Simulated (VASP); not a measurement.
# Pd (Fm-3m) in VASP: further runs

Pd is run at these levels: PBEsol; tasks: single point.

Everything below comes from runs of VASP 6.6.1. Logs are shortened: lines on timing, memory, paths and dates and some standing lists are left out, and cuts for length are marked.

## 1. The cell of the first run

It takes space group Fm-3m (No. 225, cubic). The conventional cell has a = 3.876 Å, b = 3.876 Å, c = 3.876 Å, α = 90.00°, β = 90.00°, γ = 90.00°. Within 3.6 Å of Pd (site symmetry m-3m) lie 12 Pd at 2.74 Å.

## 2. Single point, PBEsol

INCAR

```
PREC     = Accurate       # precision mode
ENCUT    = 500            # plane-wave cutoff, eV
EDIFF    = 1E-6           # SCF threshold, eV
ISMEAR   = -1             # smearing method
SIGMA    = 0.05           # smearing width, eV
LREAL    = False          # projectors in reciprocal space
LASPH    = True           # aspherical terms in the spheres
NELM     = 120            # most SCF steps
ALGO     = Normal         # electronic algorithm
ISIF     = 2              # what is computed and relaxed
LWAVE    = False          # write WAVECAR
LCHARG   = False          # write CHGCAR
GGA      = PS             # functional
NBANDS   = 11             # bands
GGA_COMPAT= False
```

KPOINTS

```
regular mesh
0
Gamma
  19 19 19
```

POSCAR

```
Pd
1.0
    0.0000000000      1.9382040014      1.9382040014
    1.9382040014      0.0000000000      1.9382040014
    1.9382040014      1.9382040014      0.0000000000
Pd
1
Direct
    0.0000000000      0.0000000000      0.0000000000
```

Potentials or basis: VASP PAW PBE potentials, release 64 (Pd).

Launch:

```sh
$ cat potpaw_PBE.64/Pd/POTCAR > POTCAR
$ mpirun -np 1 vasp_std > vasp.out
```

OUTCAR:

```text
PREC = Accurate
   ENCUT = 500
   EDIFF = 1E-6
   ISMEAR = -1
   LREAL = False
   LASPH = True
   NELM = 120
   ISIF = 2
   GGA = PS

 ion  position               nearest neighbor table
   1  0.000  0.000  0.000-

  LATTYP: Found a face centered cubic cell.
 ALAT       =     3.8764080028

  Lattice vectors:

 A1 = (   0.0000000000,   1.9382040014,   1.9382040014)
 A2 = (   1.9382040014,   0.0000000000,   1.9382040014)
 A3 = (   1.9382040014,   1.9382040014,   0.0000000000)

Analysis of symmetry for initial positions (statically):
=====================================================================
 Subroutine PRICEL returns:
 Original cell was already a primitive cell.

 Routine SETGRP: Setting up the symmetry group for a
 face centered cubic supercell.

 Subroutine GETGRP returns: Found 48 space group operations
 (whereof 48 operations were pure point group operations)
 out of a pool of 48 trial point group operations.

The static configuration has the point symmetry O_h .

Analysis of symmetry for dynamics (positions and initial velocities):
=====================================================================
 Subroutine PRICEL returns:
 Original cell was already a primitive cell.

 Routine SETGRP: Setting up the symmetry group for a
 face centered cubic supercell.

 Subroutine GETGRP returns: Found 48 space group operations
 (whereof 48 operations were pure point group operations)
 out of a pool of 48 trial point group operations.

The dynamic configuration has the point symmetry O_h .

 Subroutine INISYM returns: Found 48 space group operations
 (whereof 48 operations are pure point group operations),
 and found     1 'primitive' translations

----------------------------------------------------------------------------------------

                                     Primitive cell

  volume of cell :      14.5622

  direct lattice vectors                    reciprocal lattice vectors
     0.000000000  1.938204001  1.938204001    -0.257970781  0.257970781  0.257970781
     1.938204001  0.000000000  1.938204001     0.257970781 -0.257970781  0.257970781
     1.938204001  1.938204001  0.000000000     0.257970781  0.257970781 -0.257970781

  length of vectors
     2.741034385  2.741034385  2.741034385     0.446818500  0.446818500  0.446818500

  position of ions in fractional coordinates (direct lattice)
     0.000000000  0.000000000  0.000000000

  ion indices of the primitive-cell ions
   primitive index   ion index
                 1           1

----------------------------------------------------------------------------------------

 KPOINTS: regular mesh

Automatic generation of k-mesh.
 Grid dimensions read from file:
 generate k-points for:   19   19   19

 Generating k-lattice:

  Cartesian coordinates                     Fractional coordinates (reciprocal lattice)
    -0.013577410  0.013577410  0.013577410     0.052631579  0.000000000  0.000000000
     0.013577410 -0.013577410  0.013577410     0.000000000  0.052631579  0.000000000
     0.013577410  0.013577410 -0.013577410     0.000000000  0.000000000  0.052631579

  Length of vectors
     0.023516763  0.023516763  0.023516763

  Shift w.r.t. Gamma in fractional coordinates (k-lattice)
     0.000000000  0.000000000  0.000000000

 Subroutine IBZKPT returns following result:
 ===========================================

 Found    220 irreducible k-points:

 Following reciprocal coordinates:
            Coordinates               Weight
  0.000000  0.000000  0.000000      1.000000
  0.052632  0.000000  0.000000      8.000000
  0.105263  0.000000  0.000000      8.000000
  0.157895  0.000000  0.000000      8.000000
  0.210526  0.000000  0.000000      8.000000
  0.263158  0.000000  0.000000      8.000000
[... 16 lines left out ...]
 -0.315789  0.052632  0.000000     24.000000
 -0.263158  0.052632  0.000000     24.000000
 [... further k-points ...]
   k-points           NKPTS =    220   k-points in BZ     NKDIM =    220   number of bands    NBANDS=     11
   number of dos      NEDOS =    301   number of ions     NIONS =      1
   total plane-waves  NPLWV =   8000
   dimension x,y,z NGX =    20 NGY =   20 NGZ =   20
   dimension x,y,z NGXF=    40 NGYF=   40 NGZF=   40
   ions per type =               1
   NGX,Y,Z   is equivalent  to a cutoff of  12.13, 12.13, 12.13 a.u.
   NGXF,Y,Z  is equivalent  to a cutoff of  24.26, 24.26, 24.26 a.u.
 SYSTEM =  unknown system
   PREC   = accura    normal or accurate (medium, high low for compatibility)
   ISTART =      0    job   : 0-new  1-cont  2-samecut
   ICHARG =      2    charge: 1-file 2-atom 10-const
   ISPIN  =      1    spin polarized calculation?
   LNONCOLLINEAR =      F non collinear calculations
   LSORBIT =      F    spin-orbit coupling
   LASPH  =      T    aspherical Exc in radial PAW
   ENCUT  =  500.0 eV  36.75 Ry    6.06 a.u.   5.00  5.00  5.00*2*pi/ulx,y,z
   NELM   =    120;   NELMIN=  2; NELMDL= -5     # of ELM steps
   EDIFF  = 0.1E-05   stopping-criterion for ELM
   LREAL  =      F    real-space projection
   EDIFFG = 0.1E-04   stopping-criterion for IOM
   NSW    =      0    number of steps for IOM
   IBRION =     -1    ionic relax: 0-MD 1-quasi-New 2-CG
   NFREE  =      0    steps in history (QN), initial steepest desc. (CG)
   ISIF   =      2    stress and relaxation
   ISYM   =      2    0-nonsym 1-usesym 2-fastsym
   POTIM  = 0.5000    time-step for ionic-motion
   TEBEG  =    0.0;   TEEND  =   0.0 temperature during run
   PSTRESS=    0.0 pullay stress
   NELECT =      10.0000    total number of electrons
   NUPDOWN=      -1.0000    fix difference up-down
   EMIN   =  10.00;   EMAX   =-10.00  energy-range for DOS
   EFERMI =   0.00;   METHOD = LEGACY
   ISMEAR =    -1;   SIGMA  =   0.05  broadening in eV -4-tet -1-fermi 0-gaus
   EFERMI_NEDOS =   21; number of points for ismear=-14 and -15
   IALGO  =     38    algorithm
   IMIX   =      4    mixing-type and parameters
     AMIX     =   0.40;   BMIX     =  1.00
     AMIX_MAG =   1.60;   BMIX_MAG =  1.00
  volume/ion in A,a.u.               =      14.56        98.27
  Fermi-wavevector in a.u.,A,eV,Ry     =   1.444326  2.729381 28.382824  2.086079
  Thomas-Fermi vector in A             =   2.562634
   LORBIT       =      0    0 simple, 1 ext, 2 COOP (PROOUT), +10 PAW based schemes
   GGA     = PS    functional components
   LHFCALC =     F    Hartree Fock is set to
   AEXX    =    0.0000 exact exchange contribution
   IVDW    =     0    specifies the selected vdW correction
   LEPSILON=     F    determine dielectric tensor
   LRPA    =     F    only Hartree local field effects (RPA)
 non-spin polarized calculation
  energy-cutoff  :      500.00
  volume of cell :       14.56
 maximum number of plane-waves:       381
   NGX =  9   NGY =  9   NGZ =  9

 number of electron      10.0000002 magnetization

 Free energy of the ion-electron system (eV)
  ---------------------------------------------------
  ext. energy  EPLUGINS =         0.00000000
  ---------------------------------------------------
  free energy    TOTEN  =        -5.96750868 eV

  energy without entropy =       -5.94797782  energy(sigma->0) =       -5.95774325

 E-fermi :   9.8589     XC(G=0): -13.4594

 val. band max:        9.8557202252   @ k =  -0.4211   0.4211   0.1579
 cond. band min:       9.8597220718   @ k =  -0.4737   0.4211   0.1053
 fundamental gap:      0.0040018467
 Fermi energy:         9.8588539822

 k-point     1 :       0.0000    0.0000    0.0000
  band No.  band energies     occupation
      1       2.4982      2.00000
      2       6.9302      2.00000
      3       6.9302      2.00000
      4       6.9302      2.00000
      5       8.5966      2.00000
      6       8.5966      2.00000
      7      26.9709      0.00000
      8      31.8137      0.00000
      9      31.8137      0.00000
     10      31.8137      0.00000
     11      35.9051      0.00000

 k-point     2 :       0.0526    0.0000    0.0000
  band No.  band energies     occupation
      1       2.6004      2.00000
      2       6.8925      2.00000
      3       6.9664      2.00000
      4       6.9664      2.00000
      5       8.5787      2.00000
      6       8.5787      2.00000
      7      27.0844      0.00000
      8      31.1207      0.00000
      9      31.9340      0.00000
     10      31.9340      0.00000
     11      35.9498      0.00000

 k-point     3 :       0.1053    0.0000    0.0000
  band No.  band energies     occupation
      1       2.8972      2.00000
      2       6.7962      2.00000
      3       7.0626      2.00000
      4       7.0626      2.00000
      5       8.5391      2.00000
      6       8.5391      2.00000
      7      27.3548      0.00000
      8      29.6799      0.00000
      9      32.2782      0.00000
     10      32.2782      0.00000
     11      35.9788      0.00000

 k-point     4 :       0.1579    0.0000    0.0000
  band No.  band energies     occupation
      1       3.3518      2.00000
      2       6.6950      2.00000
      3       7.1774      2.00000
      4       7.1774      2.00000
      5       8.5233      2.00000
      6       8.5233      2.00000
      7      27.2860      0.00000
      8      28.3889      0.00000
      9      32.7903      0.00000
     10      32.7903      0.00000
     11      36.1015      0.00000
[... 239 lines left out ...]
 k-point    22 :      -0.3684    0.0526    0.0000
  band No.  band energies     occupation
      1       4.5473      2.00000
      2       6.9561      2.00000
      3       7.0360      2.00000
      4       8.5904      2.00000
      5       9.3564      1.99991
      6      10.1817      0.00314
      7      19.5452      0.00000
      8      26.8465      0.00000
      9      30.7617      0.00000
     10      32.3129      0.00000
     11      35.9574      0.00000

 k-point    23 :      -0.3158    0.0526    0.0000
  band No.  band energies     occupation
      1       4.5742      2.00000
      2       7.0607      2.00000
      3       7.1373      2.00000
      4       7.7764      2.00000
      5       9.0161      2.00000
      6       9.6518      1.96869
      7      21.3917      0.00000
      8      27.3037      0.00000
      9      31.3120      0.00000
     10      33.5501      0.00000
     11      35.6778      0.00000

 k-point    24 :      -0.2632    0.0526    0.0000
  band No.  band energies     occupation
      1       4.4697      2.00000
      2       6.9857      2.00000
      3       7.2339      2.00000
      4       7.2427      2.00000
      5       8.6812      2.00000
      6       9.2400      1.99999
      7      23.3379      0.00000
      8      27.7949      0.00000
      9      31.9176      0.00000
     10      34.8441      0.00000
     11      34.9412      0.00000

 [... further k-points ...]
[... 5 lines left out ...]
  --------------------------------------------------------------------------------------
  -------------------------------------------------------------------------------------
  Total       -0.0249763     -0.0249763     -0.0249763      0.0000000     -0.0000000      0.0000000
  in kB       -2.7479544     -2.7479544     -2.7479544      0.0000000     -0.0000000      0.0000000
  external PRESSURE =      -2.7479544 kB  Pullay stress =       0.0000000 kB

 VOLUME and BASIS-vectors are now :
 -----------------------------------------------------------------------------
  energy-cutoff  :      500.00
  volume of cell :       14.56
      direct lattice vectors                 reciprocal lattice vectors
     0.000000000  1.938204001  1.938204001    -0.257970781  0.257970781  0.257970781
     1.938204001  0.000000000  1.938204001     0.257970781 -0.257970781  0.257970781
     1.938204001  1.938204001  0.000000000     0.257970781  0.257970781 -0.257970781

 POSITION                                       TOTAL-FORCE (eV/Angst)
 -----------------------------------------------------------------------------------
      0.00000      0.00000      0.00000         0.000000      0.000000     -0.000000
 -----------------------------------------------------------------------------------
    total drift:                                0.000000      0.000000      0.000000

  FREE ENERGIE OF THE ION-ELECTRON SYSTEM (eV)
  ---------------------------------------------------
  free  energy   TOTEN  =        -5.9675086807 eV

  energy  without entropy=       -5.9479778196  energy(sigma->0) =       -5.95774325
```

It took 20 s on 1 thread of Intel Xeon (Emerald Rapids), shared host; peak memory 0.15 GiB.

Results:

```
Free energy            : -5.9675 eV
Pressure               : -0.3 GPa
Band gap on the k mesh : zero (bands 5 and 6 overlap by 1.60 eV)
```

Levels at points of the mesh, in eV from the Fermi level:
| k point | band 1 | band 2 | band 3 | band 4 | band 5 | band 6 | band 7 | band 8 | band 9 | band 10 |
| --- | --- | --- | --- | --- | --- | --- | --- | --- | --- | --- |
| (0.00, 0.00, 0.00) | -7.36 | -2.93 | -2.93 | -2.93 | -1.26 | -1.26 | 17.11 | 21.95 | 21.95 | 21.95 |

Caveat: the PAW data sets were made with another functional, which shifts forces and pressure a little.

[end of part 1 of 2]
